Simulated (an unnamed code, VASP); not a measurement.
Sc2GaN2 in VASP and in the unnamed code

```
Sc Ga N
1.0
     4.16600    0.00000    0.00000
     0.00000    4.16600    0.00000
     0.00000    0.00000    7.76362
Sc Ga N
2 1 2
Direct
  0.50000 0.50000 0.50000
  0.50000 0.50000 0.00000
  0.00000 0.00000 0.00000
  0.50000 0.50000 0.25242
  0.50000 0.50000 0.74758
```

Alike in both runs: functional PBE; k mesh 10 × 10 × 6; occupations gaussian, width 0.1 eV; no spin polarisation.

The unnamed code relaxed the structure, and its values are those at the end. VASP's run is a single point on that final structure, the one shown.

|  | VASP | unnamed code |
| --- | --- | --- |
| version | VASP 6.6.1 | unnamed code |
| potentials or method | VASP PAW PBE potentials, release 64 (Sc_sv, Ga_d, N) | scalar-relativistic, plane waves, PAW |
| plane-wave cutoff (eV) | 520 | 420 |
| valence electrons in the cell | 45 | 45 |

|  | VASP | unnamed code | unnamed code less VASP |
| --- | --- | --- | --- |
| gap on the k mesh at the Fermi level (eV) | none | none | - |
| pressure (GPa) | 0.2 | 0.0 | -0.20 |
| rms of the force components (eV/Å) | 0.005 | 0.000 | -0.0053 |

A gap of «none» marks a metal or a gap that the smearing closes.

How long it took:

|  | VASP | unnamed code |
| --- | --- | --- |
| wall time | not given | 43 s |
| run on | 1 core | 1 thread |
| processor | Intel Xeon 8259CL | Intel Xeon Gold 6455B (Sapphire Rapids) |
| launch command | `mpirun -np 1 vasp_std > vasp.out` | `dft run input.yaml --threads 1 --pin off --max-ram 2560MiB --backend cpu --events-out ev --progress --plain --runs-dir out` |

Each time is that of a single run on a host shared with other jobs, which can slow it. The unnamed code's time covers its whole relaxation, of 4 steps. The unnamed code was a development build.
